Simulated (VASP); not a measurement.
Crystal: SnGeSe3.

```xyz
5
Lattice="2.7685 1.5984 4.8416 -2.7685 1.5984 4.8416 0.0000 -3.1968 4.8416" Properties=species:S:1:pos:R:3 pbc="T T T"
Sn    0.0000    0.0000    7.2624
Ge    0.0000    0.0000    0.0000
Se    0.0000    1.5984    4.8416
Se   -1.3842   -0.7992    4.8416
Se    1.3842   -0.7992    4.8416
```

The cell was generated, and may not be a known phase.

| Quantity | Value |
| --- | --- |
| Program | VASP 6.6.1 |
| Task | relaxation of cell and atoms |
| Functional | PBE |
| Potentials or basis | VASP PAW PBE potentials, release 64 (Sn_d, Ge_d, Se) |
| Cutoff | 500 eV |
| k mesh | 3 × 3 × 3 |
| Occupations | gaussian, width 0.15 eV |
| Spin | no spin polarisation |

At the start: pressure 9.6 GPa; volume 25.71 Å³/atom.

Task: Where does the relaxation end?

Result: Over 6 steps the energy falls by 174.8 meV/atom and the volume is 29.20 Å³/atom (+13.6 %); space group R-3m (No. 166, to 0.1 Å) before and after.

The path:
| step | energy change (eV) | largest force (eV/Å) | pressure (GPa) | volume (Å³) |
| --- | --- | --- | --- | --- |
| 1 | 0.0000 | 0.0000 | 9.62 | 128.55 |
| 2 | -0.7511 | 0.0000 | -2.90 | 158.81 |
| 3 | -0.8381 | 0.0000 | -0.65 | 149.63 |
| 4 | -0.8383 | 0.0000 | -0.79 | 150.08 |
| 5 | -0.8675 | 0.0000 | -0.30 | 147.61 |
| 6 | -0.8739 | 0.0000 | 0.06 | 146.01 |

Final structure:
```
CELL_PARAMETERS angstrom
3.00215 1.73329 4.67643
-3.00215 1.73329 4.67643
0.00000 -3.46658 4.67643
ATOMIC_POSITIONS crystal
Sn 0.50000 0.50000 0.50000
Ge 0.00000 0.00000 0.00000
Se 0.50000 0.50000 0.00000
Se 0.00000 0.50000 0.50000
Se 0.50000 0.00000 0.50000
```

Caveat: the k points lie up to 0.43 Å⁻¹ apart in the final cell, too coarse for converged energies and pressures of a metal.

Run time: the PBE cell relaxation behind this (5 atoms in its input) needed 3.3 min of wall time on one MPI rank of Intel Xeon 8481C. Launch command: `mpirun -np 1 vasp_std > vasp.out`. The host was shared with other jobs.
